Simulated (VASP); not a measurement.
Write the native input for VASP 6.6.1 that does the following.

| Quantity | Value |
| --- | --- |
| Task | single point |
| Functional | PBEsol |
| Potentials or basis | VASP PAW PBE potentials, release 64 (Ta_pv, N) |
| Cutoff | 520 eV |
| k mesh | 18 × 18 × 8 |
| Occupations | gaussian, width 0.15 eV |
| Spin | no spin polarisation |
| Dipole correction | no |
| Further INCAR settings | ALGO = Normal; EDIFF = 1e-07; NBANDS = 24 |

The structure of TaN lies in POSCAR:

```
TaN
1.0
    3.1219875651      0.0000000000      0.0000000000
   -1.5609937826      2.7037205417      0.0000000000
    0.0000000000      0.0000000000      6.0516298700
Ta N
2 2
Direct
    0.3333333333      0.6666666667      0.0301041378
    0.6666666667      0.3333333333      0.5301041378
    0.3333333333      0.6666666667      0.3548958622
    0.6666666667      0.3333333333      0.8548958622
```

One way to write it, as run:

INCAR

```
SYSTEM = TaN
PREC     = Accurate       ! precision mode
ENCUT    = 520            ! plane-wave cutoff, eV
EDIFF    = 1E-7           ! SCF threshold, eV
ISMEAR   = 0              ! smearing method
SIGMA    = 0.15           ! smearing width, eV
LREAL    = .FALSE.        ! projectors in reciprocal space
LASPH    = .TRUE.         ! aspherical terms in the spheres
NELM     = 80             ! most SCF steps
ALGO     = Normal         ! electronic algorithm
ISIF     = 2              ! what is computed and relaxed
LWAVE    = .FALSE.        ! write WAVECAR
LCHARG   = .FALSE.        ! write CHGCAR
GGA      = PS             ! functional
NBANDS   = 24             ! bands
```

KPOINTS

```
Automatic mesh
0
G
  18 18 8
  0 0 0
```

Potentials or basis: VASP PAW PBE potentials, release 64 (Ta_pv, N).

Command:

```console
$ cat potpaw_PBE.64/Ta_pv/POTCAR potpaw_PBE.64/N/POTCAR > POTCAR
$ mpirun -np 1 vasp_std > vasp.out
```

It gave:

```
Pressure               : 0.8 GPa
Largest force          : 0.024 eV/Å
Band gap on the k mesh : zero (bands 16 and 17 overlap by 0.50 eV)
```

Caveat: the PAW data sets were made with another functional, which shifts forces and pressure a little; spin-orbit coupling is left out, which moves the levels of the heavy elements.

It took 73 s on 1 thread of Intel(R) Xeon(R) 6975P-C (Granite Rapids), with other jobs on the host, peak memory 0.32 GiB.
